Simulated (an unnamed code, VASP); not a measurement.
One calculation of MoSeS, two programs

```
S Mo Se
1.0
     3.18132    0.00000    0.00000
    -1.59066    2.75511    0.00000
     0.00000    0.00000   30.20000
S Mo Se
1 1 1
Direct
  0.66667 0.33333 0.23181
  0.33333 0.66667 0.28210
  0.66667 0.33333 0.33807
```

Alike in both runs: functional LDA; k mesh 12 × 12 × 1; occupations gaussian, width 0.03 eV; no spin polarisation.

The unnamed code relaxed the structure, and its values are those at the end. VASP's run is a single point on that final structure, the one shown.

|  | VASP | unnamed code |
| --- | --- | --- |
| version | VASP 6.6.1 | unnamed code |
| potentials or method | VASP PAW LDA potentials, release 64 (S, Mo_sv, Se), cutoff 400 eV | scalar-relativistic, plane waves, PAW |
| valence electrons in the cell | 26 | 36 |

```tsv
	VASP	unnamed code	unnamed code less VASP
gap on the k mesh at the Fermi level (eV)	1.76	1.76	-0.004
least direct gap on the mesh (eV)	1.76	1.76	-0.004
rms of the force components (eV/Å)	0.034	0.000	-0.0339
```

LDA's correlation is that of Perdew and Zunger in VASP and of Perdew and Wang (1992) in the unnamed code. VASP's potentials hold 26 valence electrons a cell and the unnamed code's 36, so a difference there can come from the potentials and not from the codes. The unnamed code's warnings: slab cell height set, structure snapped to symmetry, xc potential rough in thin density.

Time and hardware:

- unnamed code: 11 s of wall time on 4 threads of an AMD EPYC 9R45 (Zen 5), started by `dft run input.yaml --threads 4 --pin off --max-ram 10240MiB --backend cpu --events-out ev --progress --plain --runs-dir out`.

Each time is that of a single run on a host shared with other jobs, which can slow it. The unnamed code's time covers its whole relaxation, of 6 steps. The unnamed code was a development build.
